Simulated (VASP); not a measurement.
# Ti2RuC3 (Cmmm) in VASP: single point with PBE

Aim: the single point of Ti2RuC3 with PBE.

Everything below comes from runs of VASP 6.6.1. Logs are shortened: lines on timing, memory, paths and dates and some standing lists are left out, and cuts for length are marked.

## (1) The cell of the first run

It takes space group Cmmm (No. 65, orthorhombic). The conventional cell has a = 4.175 Å, b = 11.764 Å, c = 2.781 Å, α = 90.00°, β = 90.00°, γ = 90.00°. Ti (site symmetry m2m) has 4 C at 1.95 to 2.18 Å within 2.6 Å. Within 3.0 Å of Ru (site symmetry mmm) lie 8 C at 2.23 to 2.51 Å and 2 Ru at 2.78 Å. Within 2.8 Å of C (site symmetry m2m) lie 3 Ti at 2.10 to 2.18 Å and 2 Ru at 2.23 Å and 4 C at 2.72 to 2.78 Å. C (site symmetry mmm) has 2 Ti at 1.95 Å and 4 Ru at 2.51 Å within 2.6 Å.

The cell was generated, and may not be a known phase.

## (2) Single point, PBE

Input file INCAR:

```
SYSTEM = Ti2RuC3
PREC = Accurate
ENCUT = 600
EDIFF = 1E-6
ISMEAR = 0
SIGMA = 0.2
LREAL = .False.
LASPH = .True.
NELM = 120
ALGO = Normal
ISIF = 2
LWAVE = .False.
LCHARG = .True.
GGA = PE
LELF = .True.
LVHAR = .True.
NBANDS = 34
GGA_COMPAT = .False.
```

Input file KPOINTS:

```
regular mesh
0
Gamma
  4 4 5
  0 0 0
```

Input file POSCAR:

```
Ti2RuC3
1.0
    2.0874773286     -5.8817751123      0.0000000000
    2.0874773286      5.8817751123      0.0000000000
    0.0000000000      0.0000000000      2.7806344800
Ti Ru C
2 1 3
Direct
    0.6657004900      0.3342995100      0.0000000000
    0.3342995100      0.6657004900      0.0000000000
    0.0000000000      0.0000000000      0.5000000000
    0.8513548305      0.1486451695      0.0000000000
    0.5000000000      0.5000000000      0.0000000000
    0.1486451695      0.8513548305      0.0000000000
```

Potentials or basis: VASP PAW PBE potentials, release 64 (Ti_sv, Ru_pv, C).

Launch:

```bash
cat potpaw_PBE.64/Ti_sv/POTCAR potpaw_PBE.64/Ru_pv/POTCAR potpaw_PBE.64/C/POTCAR > POTCAR
mpirun -np 1 vasp_std > vasp.out
```

OUTCAR:

```text
SYSTEM = Ti2RuC3
   PREC = Accurate
   ENCUT = 600
   EDIFF = 1E-6
   ISMEAR = 0
   LREAL = .False.
   LASPH = .True.
   NELM = 120
   ISIF = 2
   GGA = PE

 ion  position               nearest neighbor table
   1  0.666  0.334  0.000-   5 1.95   6 2.10   6 2.10   4 2.18   2 2.88   2 2.88
   2  0.334  0.666  0.000-   5 1.95   4 2.10   4 2.10   6 2.18   1 2.88   1 2.88
   3  0.000  0.000  0.500-   4 2.23   6 2.23   4 2.23   6 2.23   5 2.51   5 2.51   5 2.51   5 2.51

   4  0.851  0.149  0.000-   2 2.10   2 2.10   1 2.18   3 2.23   3 2.23
   5  0.500  0.500  0.000-   1 1.95   2 1.95   3 2.51   3 2.51   3 2.51   3 2.51
   6  0.149  0.851  0.000-   1 2.10   1 2.10   2 2.18   3 2.23   3 2.23

  LATTYP: Found a base centered orthorhombic cell.
 ALAT       =     4.1749546572
 B/A-ratio  =     2.8176474215
 C/A-ratio  =     0.6660274682

  Lattice vectors:

 A1 = (   2.0874773286,  -5.8817751123,   0.0000000000)
 A2 = (   2.0874773286,   5.8817751123,   0.0000000000)
 A3 = (   0.0000000000,   0.0000000000,   2.7806344800)

Analysis of symmetry for initial positions (statically):
=====================================================================
 Subroutine PRICEL returns:
 Original cell was already a primitive cell.

 Routine SETGRP: Setting up the symmetry group for a
 base centered orthorhombic supercell.

 Subroutine GETGRP returns: Found  8 space group operations
 (whereof  8 operations were pure point group operations)
 out of a pool of  8 trial point group operations.

The static configuration has the point symmetry D_2h.

Analysis of symmetry for dynamics (positions and initial velocities):
=====================================================================
 Subroutine PRICEL returns:
 Original cell was already a primitive cell.

 Routine SETGRP: Setting up the symmetry group for a
 base centered orthorhombic supercell.

 Subroutine GETGRP returns: Found  8 space group operations
 (whereof  8 operations were pure point group operations)
 out of a pool of  8 trial point group operations.

The dynamic configuration has the point symmetry D_2h.

 Subroutine INISYM returns: Found  8 space group operations
 (whereof  8 operations are pure point group operations),
 and found     1 'primitive' translations

----------------------------------------------------------------------------------------

                                     Primitive cell

  volume of cell :      68.2817

  direct lattice vectors                    reciprocal lattice vectors
     2.087477329 -5.881775112  0.000000000     0.239523559 -0.085008350  0.000000000
     2.087477329  5.881775112  0.000000000     0.239523559  0.085008350  0.000000000
     0.000000000  0.000000000  2.780634480     0.000000000  0.000000000  0.359630152

  length of vectors
     6.241221040  6.241221040  2.780634480     0.254161278  0.254161278  0.359630152

  position of ions in fractional coordinates (direct lattice)
     0.665700490  0.334299510  0.000000000
     0.334299510  0.665700490  0.000000000
     0.000000000  0.000000000  0.500000000
     0.851354831  0.148645170  0.000000000
     0.500000000  0.500000000  0.000000000
     0.148645170  0.851354831  0.000000000

  ion indices of the primitive-cell ions
   primitive index   ion index
                 1           1
                 2           2
                 3           3
                 4           4
                 5           5
                 6           6

----------------------------------------------------------------------------------------

 KPOINTS: regular mesh

Automatic generation of k-mesh.
 Grid dimensions read from file:
 generate k-points for:    4    4    5

 Generating k-lattice:

  Cartesian coordinates                     Fractional coordinates (reciprocal lattice)
     0.059880890 -0.021252088  0.000000000     0.250000000  0.000000000  0.000000000
     0.059880890  0.021252088  0.000000000     0.000000000  0.250000000  0.000000000
     0.000000000  0.000000000  0.071926030     0.000000000  0.000000000  0.200000000

  Length of vectors
     0.063540319  0.063540319  0.071926030

  Shift w.r.t. Gamma in fractional coordinates (k-lattice)
     0.000000000  0.000000000  0.000000000

 Subroutine IBZKPT returns following result:
 ===========================================

 Found     21 irreducible k-points:

 Following reciprocal coordinates:
            Coordinates               Weight
  0.000000  0.000000  0.000000      1.000000
  0.250000  0.000000  0.000000      4.000000
  0.500000  0.000000  0.000000      2.000000
  0.250000  0.250000  0.000000      2.000000
  0.500000  0.250000  0.000000      4.000000
 -0.250000  0.250000  0.000000      2.000000
[... 13 lines left out ...]
 -0.250000  0.250000  0.400000      4.000000
  0.500000  0.500000  0.400000      2.000000
   k-points           NKPTS =     21   k-points in BZ     NKDIM =     21   number of bands    NBANDS=     34
   number of dos      NEDOS =    301   number of ions     NIONS =      6
   total plane-waves  NPLWV =  60000
   dimension x,y,z NGX =    50 NGY =   50 NGZ =   24
   dimension x,y,z NGXF=   100 NGYF=  100 NGZF=   48
   ions per type =               2   1   3
   NGX,Y,Z   is equivalent  to a cutoff of  13.32, 13.32, 14.35 a.u.
   NGXF,Y,Z  is equivalent  to a cutoff of  26.64, 26.64, 28.70 a.u.
 SYSTEM =  Ti2RuC3
   PREC   = accura    normal or accurate (medium, high low for compatibility)
   ISTART =      0    job   : 0-new  1-cont  2-samecut
   ICHARG =      2    charge: 1-file 2-atom 10-const
   ISPIN  =      1    spin polarized calculation?
   LNONCOLLINEAR =      F non collinear calculations
   LSORBIT =      F    spin-orbit coupling
   LASPH  =      T    aspherical Exc in radial PAW
   ENCUT  =  600.0 eV  44.10 Ry    6.64 a.u.  12.47 12.47  5.55*2*pi/ulx,y,z
   NELM   =    120;   NELMIN=  2; NELMDL= -5     # of ELM steps
   EDIFF  = 0.1E-05   stopping-criterion for ELM
   LREAL  =      F    real-space projection
   EDIFFG = 0.1E-04   stopping-criterion for IOM
   NSW    =      0    number of steps for IOM
   IBRION =     -1    ionic relax: 0-MD 1-quasi-New 2-CG
   NFREE  =      0    steps in history (QN), initial steepest desc. (CG)
   ISIF   =      2    stress and relaxation
   ISYM   =      2    0-nonsym 1-usesym 2-fastsym
   POTIM  = 0.5000    time-step for ionic-motion
   TEBEG  =    0.0;   TEEND  =   0.0 temperature during run
   PSTRESS=    0.0 pullay stress
   NELECT =      50.0000    total number of electrons
   NUPDOWN=      -1.0000    fix difference up-down
   EMIN   =  10.00;   EMAX   =-10.00  energy-range for DOS
   EFERMI =   0.00;   METHOD = LEGACY
   ISMEAR =     0;   SIGMA  =   0.20  broadening in eV -4-tet -1-fermi 0-gaus
   EFERMI_NEDOS =   21; number of points for ismear=-14 and -15
   IALGO  =     38    algorithm
   IMIX   =      4    mixing-type and parameters
     AMIX     =   0.40;   BMIX     =  1.00
     AMIX_MAG =   1.60;   BMIX_MAG =  1.00
  volume/ion in A,a.u.               =      11.38        76.80
  Fermi-wavevector in a.u.,A,eV,Ry     =   1.475582  2.788446 29.624556  2.177343
  Thomas-Fermi vector in A             =   2.590214
   LORBIT       =      0    0 simple, 1 ext, 2 COOP (PROOUT), +10 PAW based schemes
   GGA     = PE    functional components
   LHFCALC =     F    Hartree Fock is set to
   AEXX    =    0.0000 exact exchange contribution
   IVDW    =     0    specifies the selected vdW correction
   LEPSILON=     F    determine dielectric tensor
   LRPA    =     F    only Hartree local field effects (RPA)
 non-spin polarized calculation
 Gauss-broadening in eV      SIGMA  =   0.20
  energy-cutoff  :      600.00
  volume of cell :       68.28
 maximum number of plane-waves:      2304
 NGX is ok and might be reduce to    50

 number of electron      49.9999994 magnetization

 Free energy of the ion-electron system (eV)
  ---------------------------------------------------
  ext. energy  EPLUGINS =         0.00000000
  ---------------------------------------------------
  free energy    TOTEN  =       -48.15403677 eV

  energy without entropy =      -48.07595265  energy(sigma->0) =      -48.11499471

 E-fermi :   8.6502     XC(G=0): -12.3294

 val. band max:        8.6216569576   @ k =   0.5000   0.5000   0.2000
 cond. band min:       8.6550379467   @ k =   0.5000   0.0000   0.4000
 fundamental gap:      0.0333809891
 Fermi energy:         8.6501742223

 k-point     1 :       0.0000    0.0000    0.0000
  band No.  band energies     occupation
      1     -47.6970      2.00000
      2     -47.6474      2.00000
      3     -34.6206      2.00000
      4     -34.4401      2.00000
      5     -34.4321      2.00000
      6     -24.0667      2.00000
[... 26 lines left out ...]
     33      11.7631      0.00000
     34      12.9757      0.00000

 k-point     2 :       0.2500    0.0000    0.0000
  band No.  band energies     occupation
      1     -47.6897      2.00000
      2     -47.6545      2.00000
      3     -34.6207      2.00000
      4     -34.4399      2.00000
      5     -34.4343      2.00000
      6     -24.0816      2.00000
[... 26 lines left out ...]
     33      12.6839      0.00000
     34      12.7649      0.00000

 k-point     3 :       0.5000    0.0000    0.0000
  band No.  band energies     occupation
      1     -47.6722      2.00000
      2     -47.6719      2.00000
      3     -34.6207      2.00000
      4     -34.4397      2.00000
      5     -34.4364      2.00000
      6     -24.0994      2.00000
[... 26 lines left out ...]
     33      12.6840      0.00000
     34      13.3919      0.00000
[... 593 lines left out ...]
 k-point    20 :      -0.2500    0.2500    0.4000
  band No.  band energies     occupation
      1     -47.6341      2.00000
      2     -47.5863      2.00000
      3     -34.8045      2.00000
      4     -34.5753      2.00000
      5     -34.3931      2.00000
      6     -24.2931      2.00000
[... 26 lines left out ...]
     33      12.0331      0.00000
     34      12.4996      0.00000

 k-point    21 :       0.5000    0.5000    0.4000
  band No.  band energies     occupation
      1     -47.6340      2.00000
      2     -47.5864      2.00000
      3     -34.8045      2.00000
      4     -34.5753      2.00000
      5     -34.3931      2.00000
      6     -24.2917      2.00000
[... 26 lines left out ...]
     33      12.5251      0.00000
     34      12.9384      0.00000

------------------------ aborting loop because EDIFF is reached ----------------------------------------

  FORCE on cell =-STRESS in cart. coord.  units (eV):
  Direction    XX          YY          ZZ          XY          YZ          ZX
  --------------------------------------------------------------------------------------
  -------------------------------------------------------------------------------------
  Total        0.1441588     -0.0226212     -0.1605236      0.0000000      0.0000000      0.0000000
  in kB        3.3825771     -0.5307882     -3.7665642      0.0000000      0.0000000      0.0000000
  external PRESSURE =      -0.3049251 kB  Pullay stress =       0.0000000 kB

 VOLUME and BASIS-vectors are now :
 -----------------------------------------------------------------------------
  energy-cutoff  :      600.00
  volume of cell :       68.28
      direct lattice vectors                 reciprocal lattice vectors
     2.087477329 -5.881775112  0.000000000     0.239523559 -0.085008350  0.000000000
     2.087477329  5.881775112  0.000000000     0.239523559  0.085008350  0.000000000
     0.000000000  0.000000000  2.780634480     0.000000000  0.000000000  0.359630152

 POSITION                                       TOTAL-FORCE (eV/Angst)
 -----------------------------------------------------------------------------------
      2.08748     -1.94923      0.00000         0.000000     -0.002638      0.000000
      2.08748      1.94923      0.00000         0.000000      0.002638      0.000000
      0.00000      0.00000      1.39032         0.000000      0.000000      0.000000
      2.08748     -4.13318      0.00000         0.000000     -0.005497      0.000000
      2.08748      0.00000      0.00000        -0.000000      0.000000      0.000000
      2.08748      4.13318      0.00000         0.000000      0.005497      0.000000
 -----------------------------------------------------------------------------------
    total drift:                               -0.000000     -0.000000     -0.000000

  FREE ENERGIE OF THE ION-ELECTRON SYSTEM (eV)
  ---------------------------------------------------
  free  energy   TOTEN  =       -48.1540367655 eV

  energy  without entropy=      -48.0759526451  energy(sigma->0) =      -48.11499471
```

It took 85 s on 1 thread of Intel Xeon 8481C, shared host; peak memory 0.26 GiB.

Results:

```yaml
Free_energy: -48.1540 eV
Pressure: 0.0 GPa
Largest_force: 0.005 eV/Å
Band_gap_on_the_k_mesh: zero (bands 25 and 26 overlap by 0.35 eV)
```

Forces in eV/Å, atoms in the order of the input:
```
Ti   0.000 -0.003  0.000
Ti   0.000  0.003  0.000
Ru   0.000  0.000  0.000
C    0.000 -0.005  0.000
C    0.000  0.000  0.000
C    0.000  0.005  0.000
```

Levels at points of the mesh, in eV from the Fermi level:
| k point | band 22 | band 23 | band 24 | band 25 | band 26 | band 27 | band 28 | band 29 |
| --- | --- | --- | --- | --- | --- | --- | --- | --- |
| (0.00, 0.00, 0.00) | -0.88 | -0.77 | -0.62 | 0.31 | 0.64 | 0.72 | 1.08 | 1.63 |
| (0.50, 0.00, 0.00) | -2.28 | -1.72 | -0.96 | -0.95 | 0.47 | 0.68 | 1.67 | 2.45 |
| (0.50, 0.50, 0.00) | -1.37 | -1.26 | -0.78 | -0.61 | 0.38 | 1.20 | 1.61 | 2.20 |

Caveat: the k points lie up to 0.45 Å⁻¹ apart.

The gap in the log of VASP goes by the Fermi energy; the results here count the filled bands.